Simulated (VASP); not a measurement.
A run of VASP 6.6.1 is set up as follows.

File INCAR:

```
PREC = Accurate
ENCUT = 600
EDIFF = 1E-6
ISMEAR = -1
SIGMA = 0.1
LREAL = F
LASPH = T
NELM = 120
ALGO = Normal
ISIF = 2
LWAVE = F
LCHARG = F
GGA = PS
NBANDS = 16
GGA_COMPAT = F
```

File KPOINTS:

```
Automatic mesh
0
Gamma
  13 13 13
```

POSCAR

```
Co
1.0
    0.0000000000      2.4874203797      2.4874203797
    2.4874203797      0.0000000000      2.4874203797
    2.4874203797      2.4874203797      0.0000000000
Co
2
Direct
    0.1250000000      0.1250000000      0.1250000000
    0.8750000000      0.8750000000      0.8750000000
```

Potentials or basis: VASP PAW PBE potentials, release 64 (Co).

Run with:

```console
$ cat potpaw_PBE.64/Co/POTCAR > POTCAR
$ mpirun -np 1 vasp_std > vasp.out
```

Question: Estimate the band gap on the k mesh.

Answer: Zero (bands 9 and 10 overlap by 0.78 eV).

Question: Predict the pressure.

Answer: -10.4 GPa.

Caveat: the cell stands under tension; the PAW data sets were made with another functional, which shifts forces and pressure a little; the run has no spin polarisation. Spin polarisation is off, so any magnetic state and its effect on volume and gap are missing.

Timing: the PBEsol single point behind this (2 atoms in its input) took 22 s of wall time on one MPI rank of AMD EPYC 9R45 (Zen 5). The host was shared, so the time is rough.
